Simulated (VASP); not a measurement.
# Te (P6_3/mmc) in VASP: notebook, part 2 of 2

VASP 6.6.1. The steps go on from the part before.

### Step 3. Single point, revPBE (33.56 Å³/atom)

This run uses another cell than the first one, of 33.56 Å³/atom.

INCAR reads:

```
SYSTEM = Te
PREC     = Accurate       ! precision mode
ENCUT    = 520            ! plane-wave cutoff, eV
EDIFF    = 1E-7           ! SCF threshold, eV
ISMEAR   = -1             ! smearing method
SIGMA    = 0.1            ! smearing width, eV
LREAL    = .False.        ! projectors in reciprocal space
LASPH    = .True.         ! aspherical terms in the spheres
NELM     = 80             ! most SCF steps
ALGO     = Normal         ! electronic algorithm
ISIF     = 2              ! what is computed and relaxed
LWAVE    = .False.        ! write WAVECAR
LCHARG   = .False.        ! write CHGCAR
GGA      = RE             ! functional
NBANDS   = 13             ! bands
```

KPOINTS reads:

```
regular mesh
0
Gamma
  10 10 8
  0 0 0
```

POSCAR reads:

```
Te
1.0
    4.1652004801      0.0000000000      0.0000000000
   -2.0826002400      3.6071694276      0.0000000000
    0.0000000000      0.0000000000      4.4671494988
Te
2
Direct
    0.3333333333      0.6666666667      0.2500000000
    0.6666666667      0.3333333333      0.7500000000
```

Potentials or basis: VASP PAW PBE potentials, release 64 (Te).

Launch:

```console
> cat potpaw_PBE.64/Te/POTCAR > POTCAR
> mpirun -np 1 vasp_std > vasp.out
```

It took 20 s on 1 thread of Intel Xeon 6975P-C (Granite Rapids), shared host; peak memory 0.21 GiB.

The run converged. Its results:

```yaml
Free_energy: -5.2755 eV
Pressure: -1.8 GPa
Band_gap_on_the_k_mesh: zero (bands 6 and 7 overlap by 1.84 eV)
```

Stress tensor (GPa, compression positive):
```
-1.34  0.00  0.00
 0.00 -1.34  0.00
 0.00  0.00 -2.62
```

Levels at points of the mesh, in eV from the Fermi level:
| k point | band 4 | band 5 | band 6 | band 7 | band 8 | band 9 |
| --- | --- | --- | --- | --- | --- | --- |
| (0.00, 0.00, 0.00) | -1.78 | -1.78 | 0.80 | 0.80 | 2.96 | 3.39 |
| (0.50, 0.00, 0.00) | -3.07 | -2.35 | -0.75 | -0.53 | 1.89 | 3.35 |
| (0.00, 0.00, 0.50) | -0.80 | -0.46 | -0.46 | -0.46 | -0.46 | 6.48 |
| (0.50, 0.00, 0.50) | -5.00 | -1.29 | -1.29 | 1.03 | 1.03 | 7.08 |

Caveat: the PAW data sets were made with another functional, which shifts forces and pressure a little; spin-orbit coupling is left out, which moves the levels of the heavy elements.

### Step 4. Single point, revPBE (34.85 Å³/atom)

This run uses another cell than the first one, of 34.85 Å³/atom.

INCAR reads:

```
SYSTEM = Te
PREC     = Accurate       ! precision mode
ENCUT    = 520            ! plane-wave cutoff, eV
EDIFF    = 1E-7           ! SCF threshold, eV
ISMEAR   = -1             ! smearing method
SIGMA    = 0.1            ! smearing width, eV
LREAL    = .FALSE.        ! projectors in reciprocal space
LASPH    = .TRUE.         ! aspherical terms in the spheres
NELM     = 100            ! most SCF steps
ALGO     = Normal         ! electronic algorithm
ISIF     = 2              ! what is computed and relaxed
LWAVE    = .FALSE.        ! write WAVECAR
LCHARG   = .FALSE.        ! write CHGCAR
GGA      = RE             ! functional
NBANDS   = 13             ! bands
```

KPOINTS reads:

```
regular mesh
0
G
  10 10 8
  0 0 0
```

POSCAR reads:

```
Te
1.0
    4.2179301345      0.0000000000      0.0000000000
   -2.1089650672      3.6528346479      0.0000000000
    0.0000000000      0.0000000000      4.5237016985
Te
2
Direct
    0.3333333333      0.6666666667      0.2500000000
    0.6666666667      0.3333333333      0.7500000000
```

Launch:

```console
> cat potpaw_PBE.64/Te/POTCAR > POTCAR
> mpirun -np 1 vasp_std > vasp.out
```

It took 18 s on 1 thread of Intel Xeon 6975P-C (Granite Rapids), shared host; peak memory 0.2 GiB.

The run converged. Its results:

```yaml
Free_energy: -5.2365 eV
Pressure: -3.0 GPa
Band_gap_on_the_k_mesh: zero (bands 6 and 7 overlap by 1.78 eV)
```

Stress tensor (GPa, compression positive):
```
-2.34  0.00  0.00
 0.00 -2.34  0.00
 0.00  0.00 -4.39
```

Levels at points of the mesh, in eV from the Fermi level:
```csv
k point,band 2,band 3,band 4,band 5,band 6,band 7,band 8,band 9,band 10,band 11
"(0.00, 0.00, 0.00)",-8.78,-3.88,-1.70,-1.70,0.77,0.77,2.79,3.53,5.87,7.80
"(0.50, 0.00, 0.00)",-10.27,-3.29,-2.92,-2.23,-0.73,-0.49,1.78,3.50,7.52,7.59
"(0.00, 0.00, 0.50)",-11.39,-0.85,-0.85,-0.44,-0.44,-0.44,-0.44,6.53,6.53,6.53
"(0.50, 0.00, 0.50)",-10.66,-4.76,-4.76,-1.22,-1.22,1.03,1.03,6.98,6.98,10.48
```

Caveat: the cell stands under tension; the PAW data sets were made with another functional, which shifts forces and pressure a little; spin-orbit coupling is left out, which moves the levels of the heavy elements.

### Step 5. Single point, revPBE (36.14 Å³/atom)

This run uses another cell than the first one, of 36.14 Å³/atom.

INCAR reads:

```
PREC = Accurate
ENCUT = 520
EDIFF = 1E-6
ISMEAR = -1
SIGMA = 0.1
LREAL = False
LASPH = True
NELM = 80
ALGO = Normal
ISIF = 2
LWAVE = False
LCHARG = False
GGA = RE
NBANDS = 13
```

KPOINTS reads:

```
Automatic mesh
0
Gamma
  10 10 8
```

POSCAR reads:

```
Te
1.0
    4.2693733769      0.0000000000      0.0000000000
   -2.1346866884      3.6973858026      0.0000000000
    0.0000000000      0.0000000000      4.5788742299
Te
2
Direct
    0.3333333333      0.6666666667      0.2500000000
    0.6666666667      0.3333333333      0.7500000000
```

Launch:

```console
> cat potpaw_PBE.64/Te/POTCAR > POTCAR
> mpirun -np 1 vasp_std > vasp.out
```

It took 14 s on 1 thread of Intel Xeon 6975P-C (Granite Rapids), shared host; peak memory 0.21 GiB.

It converged, with:

```yaml
Free_energy: -5.1796 eV
Pressure: -4.0 GPa
Band_gap_on_the_k_mesh: zero (bands 6 and 7 overlap by 1.70 eV)
```

Stress tensor (GPa, compression positive):
```
-3.12  0.00  0.00
 0.00 -3.12  0.00
 0.00  0.00 -5.77
```

Levels at points of the mesh, in eV from the Fermi level:
```tsv
k point	band 3	band 4	band 5	band 6	band 7	band 8	band 9	band 10
(0.00, 0.00, 0.00)	-3.70	-1.62	-1.62	0.75	0.75	2.64	3.66	5.84
(0.50, 0.00, 0.00)	-3.17	-2.78	-2.12	-0.71	-0.44	1.68	3.64	7.52
(0.00, 0.00, 0.50)	-0.88	-0.88	-0.43	-0.43	-0.43	-0.43	6.58	6.58
(0.50, 0.00, 0.50)	-4.53	-4.53	-1.15	-1.15	1.02	1.02	6.89	6.89
```

Caveat: the cell stands under tension; the PAW data sets were made with another functional, which shifts forces and pressure a little; spin-orbit coupling is left out, which moves the levels of the heavy elements.

### Step 6. Relaxation of cell and atoms, revPBE

This run uses another cell than the first one, of 28.84 Å³/atom.

INCAR reads:

```
SYSTEM = Te
ALGO = Normal
EDIFF = 1E-6
EDIFFG = -0.01
ENCUT = 600
GGA = RE
IBRION = 2
ISIF = 3
ISMEAR = -1
LASPH = .True.
LCHARG = .False.
LREAL = .False.
LWAVE = .False.
NELM = 100
NSW = 80
PREC = Accurate
SIGMA = 0.1
```

KPOINTS reads:

```
k-points
0
Gamma
  11 11 6
  0 0 0
```

POSCAR reads:

```
Te
1.0
    3.4420649897      0.0000000000      0.0000000000
   -1.7210324948      2.9809157225      0.0000000000
    0.0000000000      0.0000000000      5.6208921281
Te
2
Direct
    0.3333333333      0.6666666667      0.2500000000
    0.6666666667      0.3333333333      0.7500000000
```

Potentials or basis: VASP PAW PBE potentials, release 64 (Te).

Launch:

```console
> cat potpaw_PBE.64/Te/POTCAR > POTCAR
> mpirun -np 1 vasp_std > vasp.out
```

It took 2.7 min on 1 thread of Intel Xeon 6975P-C (Granite Rapids), shared host; peak memory 0.23 GiB.

It converged, with:

- Free energy: -5.2756 eV
- Relaxed volume: 32.21 Å³/atom
- Relaxed cell: a = 4.107 Å, b = 4.107 Å, c = 4.409 Å, α = 90.00°, β = 90.00°, γ = 120.00°
- Space group after relaxing (to 0.1 Å): P6_3/mmc (No. 194)
- Energy gained by relaxing: 244.7 meV/atom
- Ionic steps: 22
- Pressure after relaxing: 0.0 GPa
- Band gap on the k mesh: zero (bands 6 and 7 overlap by 1.93 eV)

Step by step:
| step | energy change (eV) | largest force (eV/Å) | pressure (GPa) | volume (Å³) |
| --- | --- | --- | --- | --- |
| 1 | 0.0000 | 0.0000 | 0.04 | 57.67 |
| 2 | -0.0184 | 0.0000 | -0.08 | 57.72 |
| 3 | -0.1119 | 0.0000 | 0.17 | 57.72 |
| 4 | -0.3366 | 0.0000 | 2.87 | 57.06 |
| 5 | 0.3068 | 0.0000 | 18.21 | 52.83 |
| 6 | -0.3129 | 0.0000 | 8.05 | 55.81 |
| 7 | -0.3608 | 0.0000 | 5.56 | 56.42 |
| 8 | -0.3643 | 0.0000 | 5.56 | 56.51 |
| 9 | -0.3735 | 0.0000 | 5.57 | 56.79 |
| 10 | -0.3859 | 0.0000 | 5.61 | 57.34 |
| 11 | -0.3856 | 0.0000 | 5.85 | 58.37 |
| 12 | -0.4039 | 0.0000 | 5.20 | 58.98 |
| 13 | -0.4467 | 0.0000 | 3.41 | 60.85 |
| 14 | -0.4819 | 0.0000 | 0.49 | 64.70 |
| 15 | -0.4820 | 0.0000 | 0.31 | 64.98 |
| 16 | -0.4832 | 0.0000 | 0.30 | 64.93 |
| 17 | -0.4860 | 0.0000 | 0.25 | 64.78 |
| 18 | -0.4890 | 0.0000 | 0.14 | 64.48 |
| 19 | -0.4893 | 0.0000 | 0.08 | 64.37 |
| 20 | -0.4893 | 0.0000 | 0.07 | 64.35 |
| 21 | -0.4893 | 0.0000 | 0.06 | 64.34 |
| 22 | -0.4893 | 0.0000 | 0.02 | 64.41 |

Final structure:
```xyz
2
Lattice="4.1072 0.0000 0.0000 -2.0536 3.5569 0.0000 0.0000 0.0000 4.4090" Properties=species:S:1:pos:R:3 pbc="T T T"
Te    0.0000    2.3713    1.1023
Te    2.0536    1.1856    3.3068
```

Levels at points of the mesh, in eV from the Fermi level:
```tsv
k point	band 2	band 3	band 4	band 5	band 6	band 7	band 8	band 9	band 10
(0.00, 0.00, 0.00)	-8.63	-4.27	-1.85	-1.85	0.84	0.84	3.17	3.26	5.92
(0.00, 0.00, 0.50)	-11.76	-0.72	-0.72	-0.46	-0.46	-0.46	-0.46	6.44	6.44
```

Caveat: a cell axis changed by over 15 % at a fixed basis, so the end point is rough; the PAW data sets were made with another functional, which shifts forces and pressure a little; spin-orbit coupling is left out, which moves the levels of the heavy elements.

### Step 7. The runs side by side

| task | cell | k mesh | cutoff (eV) | gap on the mesh (eV) | pressure (GPa) |
| --- | --- | --- | --- | --- | --- |
| single point | a = 4.111, b = 4.111, c = 4.409 Å, angles 90.0, 90.0, 120.0°, 2 atoms | 10 × 10 × 8 | 520 | none | -0.2 |
| single point | a = 4.165, b = 4.165, c = 4.467 Å, angles 90.0, 90.0, 120.0°, 2 atoms | 10 × 10 × 8 | 520 | none | -1.8 |
| single point | a = 4.218, b = 4.218, c = 4.524 Å, angles 90.0, 90.0, 120.0°, 2 atoms | 10 × 10 × 8 | 520 | none | -3.0 |
| single point | a = 4.269, b = 4.269, c = 4.579 Å, angles 90.0, 90.0, 120.0°, 2 atoms | 10 × 10 × 8 | 520 | none | -4.0 |
| relaxation of cell and atoms | relaxed from a = 3.442, b = 3.442, c = 5.621 Å, angles 90.0, 90.0, 120.0°, 2 atoms | 11 × 11 × 6 | 600 | none | 0.0 |

Alike in all rows: level revPBE; potentials or basis VASP PAW PBE potentials, release 64 (Te); no spin polarisation; smearing fermi-dirac 0.1 eV.

Caveats: the PAW data sets were made with another functional, which shifts forces and pressure a little; spin-orbit coupling is left out, which moves the levels of the heavy elements; the cell stands under tension (at least some runs); a cell axis changed by over 15 % at a fixed basis, so the end point is rough (at least some runs).

Total energies depend on the potentials used, so only differences within one code and one set of settings carry meaning.
